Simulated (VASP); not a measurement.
# Au (Fm-3m) in VASP: single point with PBEsol+D4

Aim: the single point of Au with PBEsol+D4.

Everything below comes from runs of VASP 6.6.1. Logs are shortened: lines on timing, memory, paths and dates and some standing lists are left out, and cuts for length are marked.

## (1) The cell of the first run

Symmetry: Fm-3m, No. 225, cubic system. Conventional cell: a = 4.057 Å, b = 4.057 Å, c = 4.057 Å, α = 90.00°, β = 90.00°, γ = 90.00°. Au (site symmetry m-3m) has 12 Au at 2.87 Å within 3.8 Å.

## (2) Single point, PBEsol+D4

Contents of INCAR:

```
PREC     = Accurate       # precision mode
ENCUT    = 500            # plane-wave cutoff, eV
EDIFF    = 1E-6           # SCF threshold, eV
ISMEAR   = 0              # smearing method
SIGMA    = 0.1            # smearing width, eV
LREAL    = F              # projectors in reciprocal space
LASPH    = T              # aspherical terms in the spheres
NELM     = 120            # most SCF steps
ALGO     = Normal         # electronic algorithm
ISIF     = 2              # what is computed and relaxed
LWAVE    = F              # write WAVECAR
LCHARG   = F              # write CHGCAR
GGA      = PS             # functional
IVDW     = 13             # dispersion correction
NBANDS   = 12             # bands
GGA_COMPAT= F
```

Contents of KPOINTS:

```
Automatic mesh
0
Gamma
  18 18 18
```

Contents of POSCAR:

```
Au
1.0
    0.0000000000      2.0286924495      2.0286924495
    2.0286924495      0.0000000000      2.0286924495
    2.0286924495      2.0286924495      0.0000000000
Au
1
Direct
    0.0000000000      0.0000000000      0.0000000000
```

Potentials or basis: VASP PAW PBE potentials, release 64 (Au).

On the command line:

```
$ cat potpaw_PBE.64/Au/POTCAR > POTCAR
$ mpirun -np 1 vasp_std > vasp.out
```

OUTCAR:

```text
PREC = Accurate
   ENCUT = 500
   EDIFF = 1E-6
   ISMEAR = 0
   LREAL = F
   LASPH = T
   NELM = 120
   ISIF = 2
   GGA = PS
   IVDW = 13

 ion  position               nearest neighbor table
   1  0.000  0.000  0.000-

  LATTYP: Found a face centered cubic cell.
 ALAT       =     4.0573848990

  Lattice vectors:

 A1 = (   0.0000000000,   2.0286924495,   2.0286924495)
 A2 = (   2.0286924495,   0.0000000000,   2.0286924495)
 A3 = (   2.0286924495,   2.0286924495,   0.0000000000)

Analysis of symmetry for initial positions (statically):
=====================================================================
 Subroutine PRICEL returns:
 Original cell was already a primitive cell.

 Routine SETGRP: Setting up the symmetry group for a
 face centered cubic supercell.

 Subroutine GETGRP returns: Found 48 space group operations
 (whereof 48 operations were pure point group operations)
 out of a pool of 48 trial point group operations.

The static configuration has the point symmetry O_h .

Analysis of symmetry for dynamics (positions and initial velocities):
=====================================================================
 Subroutine PRICEL returns:
 Original cell was already a primitive cell.

 Routine SETGRP: Setting up the symmetry group for a
 face centered cubic supercell.

 Subroutine GETGRP returns: Found 48 space group operations
 (whereof 48 operations were pure point group operations)
 out of a pool of 48 trial point group operations.

The dynamic configuration has the point symmetry O_h .

 Subroutine INISYM returns: Found 48 space group operations
 (whereof 48 operations are pure point group operations),
 and found     1 'primitive' translations

----------------------------------------------------------------------------------------

                                     Primitive cell

  volume of cell :      16.6985

  direct lattice vectors                    reciprocal lattice vectors
     0.000000000  2.028692449  2.028692449    -0.246464170  0.246464170  0.246464170
     2.028692449  0.000000000  2.028692449     0.246464170 -0.246464170  0.246464170
     2.028692449  2.028692449  0.000000000     0.246464170  0.246464170 -0.246464170

  length of vectors
     2.869004376  2.869004376  2.869004376     0.426888464  0.426888464  0.426888464

  position of ions in fractional coordinates (direct lattice)
     0.000000000  0.000000000  0.000000000

  ion indices of the primitive-cell ions
   primitive index   ion index
                 1           1

----------------------------------------------------------------------------------------

 KPOINTS: Automatic mesh

Automatic generation of k-mesh.
 Grid dimensions read from file:
 generate k-points for:   18   18   18

 Generating k-lattice:

  Cartesian coordinates                     Fractional coordinates (reciprocal lattice)
    -0.013692454  0.013692454  0.013692454     0.055555556  0.000000000  0.000000000
     0.013692454 -0.013692454  0.013692454     0.000000000  0.055555556  0.000000000
     0.013692454  0.013692454 -0.013692454     0.000000000  0.000000000  0.055555556

  Length of vectors
     0.023716026  0.023716026  0.023716026

  Shift w.r.t. Gamma in fractional coordinates (k-lattice)
     0.000000000  0.000000000  0.000000000

 Subroutine IBZKPT returns following result:
 ===========================================

 Found    195 irreducible k-points:

 Following reciprocal coordinates:
            Coordinates               Weight
  0.000000  0.000000  0.000000      1.000000
  0.055556  0.000000  0.000000      8.000000
  0.111111  0.000000  0.000000      8.000000
  0.166667  0.000000  0.000000      8.000000
  0.222222  0.000000  0.000000      8.000000
  0.277778  0.000000  0.000000      8.000000
[... 16 lines left out ...]
 -0.277778  0.055556  0.000000     24.000000
 -0.222222  0.055556  0.000000     24.000000
 [... further k-points ...]
   k-points           NKPTS =    195   k-points in BZ     NKDIM =    195   number of bands    NBANDS=     12
   number of dos      NEDOS =    301   number of ions     NIONS =      1
   total plane-waves  NPLWV =  13824
   dimension x,y,z NGX =    24 NGY =   24 NGZ =   24
   dimension x,y,z NGXF=    48 NGYF=   48 NGZF=   48
   ions per type =               1
   NGX,Y,Z   is equivalent  to a cutoff of  13.91, 13.91, 13.91 a.u.
   NGXF,Y,Z  is equivalent  to a cutoff of  27.81, 27.81, 27.81 a.u.
 SYSTEM =  unknown system
   PREC   = accura    normal or accurate (medium, high low for compatibility)
   ISTART =      0    job   : 0-new  1-cont  2-samecut
   ICHARG =      2    charge: 1-file 2-atom 10-const
   ISPIN  =      1    spin polarized calculation?
   LNONCOLLINEAR =      F non collinear calculations
   LSORBIT =      F    spin-orbit coupling
   LASPH  =      T    aspherical Exc in radial PAW
   ENCUT  =  500.0 eV  36.75 Ry    6.06 a.u.   5.23  5.23  5.23*2*pi/ulx,y,z
   NELM   =    120;   NELMIN=  2; NELMDL= -5     # of ELM steps
   EDIFF  = 0.1E-05   stopping-criterion for ELM
   LREAL  =      F    real-space projection
   EDIFFG = 0.1E-04   stopping-criterion for IOM
   NSW    =      0    number of steps for IOM
   IBRION =     -1    ionic relax: 0-MD 1-quasi-New 2-CG
   NFREE  =      0    steps in history (QN), initial steepest desc. (CG)
   ISIF   =      2    stress and relaxation
   ISYM   =      2    0-nonsym 1-usesym 2-fastsym
   POTIM  = 0.5000    time-step for ionic-motion
   TEBEG  =    0.0;   TEEND  =   0.0 temperature during run
   PSTRESS=    0.0 pullay stress
   NELECT =      11.0000    total number of electrons
   NUPDOWN=      -1.0000    fix difference up-down
   EMIN   =  10.00;   EMAX   =-10.00  energy-range for DOS
   EFERMI =   0.00;   METHOD = LEGACY
   ISMEAR =     0;   SIGMA  =   0.10  broadening in eV -4-tet -1-fermi 0-gaus
   EFERMI_NEDOS =   21; number of points for ismear=-14 and -15
   IALGO  =     38    algorithm
   IMIX   =      4    mixing-type and parameters
     AMIX     =   0.40;   BMIX     =  1.00
     AMIX_MAG =   1.60;   BMIX_MAG =  1.00
  volume/ion in A,a.u.               =      16.70       112.69
  Fermi-wavevector in a.u.,A,eV,Ry     =   1.424447  2.691814 27.606877  2.029048
  Thomas-Fermi vector in A             =   2.544937
   LORBIT       =      0    0 simple, 1 ext, 2 COOP (PROOUT), +10 PAW based schemes
   GGA     = PS    functional components
   LHFCALC =     F    Hartree Fock is set to
   AEXX    =    0.0000 exact exchange contribution
   IVDW    =    13    specifies the selected vdW correction
   LEPSILON=     F    determine dielectric tensor
   LRPA    =     F    only Hartree local field effects (RPA)
 non-spin polarized calculation
 Gauss-broadening in eV      SIGMA  =   0.10
  energy-cutoff  :      500.00
  volume of cell :       16.70
 maximum number of plane-waves:       444
 NGX is ok and might be reduce to    24

 number of electron      10.9999999 magnetization

 Free energy of the ion-electron system (eV)
  ---------------------------------------------------
  ext. energy  EPLUGINS =         0.00000000
  ---------------------------------------------------
  free energy    TOTEN  =        -3.92184505 eV

  energy without entropy =       -3.92038178  energy(sigma->0) =       -3.92111342

 E-fermi :   9.6014     XC(G=0): -13.0052

 val. band max:        9.5977277963   @ k =   0.4444   0.4444   0.0000
 cond. band min:       9.6142818740   @ k =   0.5000   0.2778   0.1111
 fundamental gap:      0.0165540776
 Fermi energy:         9.6013664578

 k-point     1 :       0.0000    0.0000    0.0000
  band No.  band energies     occupation
      1      -0.5174      2.00000
      2       4.8331      2.00000
      3       4.8331      2.00000
      4       4.8331      2.00000
      5       6.4190      2.00000
      6       6.4190      2.00000
      7      24.0925      0.00000
      8      28.2045      0.00000
      9      28.2045      0.00000
     10      28.2045      0.00000
     11      33.1366      0.00000
     12      38.0319      0.00000

 k-point     2 :       0.0556    0.0000    0.0000
  band No.  band energies     occupation
      1      -0.4073      2.00000
      2       4.7953      2.00000
      3       4.8720      2.00000
      4       4.8720      2.00000
      5       6.4007      2.00000
      6       6.4007      2.00000
      7      24.2282      0.00000
      8      27.4880      0.00000
      9      28.3402      0.00000
     10      28.3402      0.00000
     11      33.7721      0.00000
     12      36.6481      0.00000

 k-point     3 :       0.1111    0.0000    0.0000
  band No.  band energies     occupation
      1      -0.0861      2.00000
      2       4.6994      2.00000
      3       4.9733      2.00000
      4       4.9733      2.00000
      5       6.3633      2.00000
      6       6.3633      2.00000
      7      24.5488      0.00000
      8      26.0028      0.00000
      9      28.7257      0.00000
     10      28.7257      0.00000
     11      33.6327      0.00000
     12      36.0006      0.00000
[... 286 lines left out ...]
 k-point    23 :      -0.2778    0.0556    0.0000
  band No.  band energies     occupation
      1       1.8234      2.00000
      2       4.8517      2.00000
      3       5.0908      2.00000
      4       5.1129      2.00000
      5       6.6082      2.00000
      6       7.1593      2.00000
      7      19.1125      0.00000
      8      24.8419      0.00000
      9      27.7326      0.00000
     10      30.4030      0.00000
     11      31.3294      0.00000
     12      32.8721      0.00000

 k-point    24 :      -0.2222    0.0556    0.0000
  band No.  band energies     occupation
      1       1.3148      2.00000
      2       4.5415      2.00000
      3       5.1483      2.00000
      4       5.1895      2.00000
      5       6.3147      2.00000
      6       6.8166      2.00000
      7      21.3048      0.00000
      8      25.2468      0.00000
      9      28.3376      0.00000
     10      30.5431      0.00000
     11      31.2488      0.00000
     12      32.6650      0.00000

 [... further k-points ...]

------------------------ aborting loop because EDIFF is reached ----------------------------------------

  DFT-D4 for vdW energy calculation

  Edisp (eV):   -0.40379

  FORCE on cell =-STRESS in cart. coord.  units (eV):
  Direction    XX          YY          ZZ          XY          YZ          ZX
  --------------------------------------------------------------------------------------
  -------------------------------------------------------------------------------------
  Total      -0.02921    -0.02921    -0.02921     0.00000     0.00000     0.00000
  in kB      -2.80239    -2.80239    -2.80239     0.00000     0.00000     0.00000
  external pressure =       -2.80 kB  Pullay stress =        0.00 kB

 VOLUME and BASIS-vectors are now :
 -----------------------------------------------------------------------------
  energy-cutoff  :      500.00
  volume of cell :       16.70
      direct lattice vectors                 reciprocal lattice vectors
     0.000000000  2.028692449  2.028692449    -0.246464170  0.246464170  0.246464170
     2.028692449  0.000000000  2.028692449     0.246464170 -0.246464170  0.246464170
     2.028692449  2.028692449  0.000000000     0.246464170  0.246464170 -0.246464170

 POSITION                                       TOTAL-FORCE (eV/Angst)
 -----------------------------------------------------------------------------------
      0.00000      0.00000      0.00000        -0.000000      0.000000      0.000000
 -----------------------------------------------------------------------------------
    total drift:                               -0.000000      0.000000      0.000000

  FREE ENERGIE OF THE ION-ELECTRON SYSTEM (eV)
  ---------------------------------------------------
  free  energy   TOTEN  =        -4.3256327256 eV

  energy  without entropy=       -4.3241694492  energy(sigma->0) =       -4.32490109
```

Run time: 24 s. Hardware: 1 thread of Intel Xeon 8481C, shared host; peak memory 0.17 GiB.

Results:

```yaml
Free_energy: -4.3256 eV
Pressure: -0.3 GPa
Band_gap_on_the_k_mesh: zero (an odd number of electrons rules out a gap without spin polarisation)
Dispersion_energy_per_atom: -0.404 eV
```

Caveat: the PAW data sets were made with another functional, which shifts forces and pressure a little; spin-orbit coupling is left out, which moves the levels of the heavy elements.
